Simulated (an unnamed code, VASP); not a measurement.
Two plane-wave programs on InSb

```xyz
4
Lattice="3.3567 -5.8233 0.0000 3.3567 5.8233 0.0000 0.0000 0.0000 6.0132" Properties=species:S:1:pos:R:3 pbc="T T T"
In    3.3567    1.9426    2.5556
In    3.3567   -1.9426    5.5622
Sb    3.3567    1.9420    5.5622
Sb    3.3567   -1.9420    2.5556
```

Alike in both runs: functional PBE; k mesh 1 × 1 × 1; occupations gaussian, width 0.1 eV; no spin polarisation.

The unnamed code relaxed the structure, and its values are those at the end. VASP's run is a single point on that final structure, the one shown.

```csv
,VASP,unnamed code
version,VASP 6.6.1,unnamed code
potentials or method,"VASP PAW PBE potentials, release 64 (In_d, Sb), cutoff 500 eV","scalar-relativistic, plane waves, PAW"
valence electrons in the cell,36,56
```

The unnamed code gave:

| Item | Value |
| --- | --- |
| gap on the k mesh at the Fermi level (eV) | 0.87 |
| least direct gap on the mesh (eV) | 0.87 |
| pressure (GPa) | 0.0 |

**Question.** Estimate VASP's values.

**Answer.** gap on the k mesh at the Fermi level (eV): 0.85; least direct gap on the mesh (eV): 0.85; pressure (GPa): 0.0.

VASP's potentials hold 36 valence electrons a cell and the unnamed code's 56, so a difference there can come from the potentials and not from the codes.

The k mesh is coarse, so the values compare programs but aren't converged. Neither program's run includes spin-orbit coupling.

Cost of the runs:

- unnamed code: 18 s of wall time on 1 thread of an Intel Xeon 6975P-C (Granite Rapids), started by `dft run input.yaml --threads 1 --pin off --max-ram 2560MiB --backend cpu --events-out ev --progress --plain --runs-dir out`.

Each run was timed once on a shared host, so it is rough. The unnamed code's time covers its whole relaxation, of 33 steps. The unnamed code was a development build. These times show the scale of the cost.
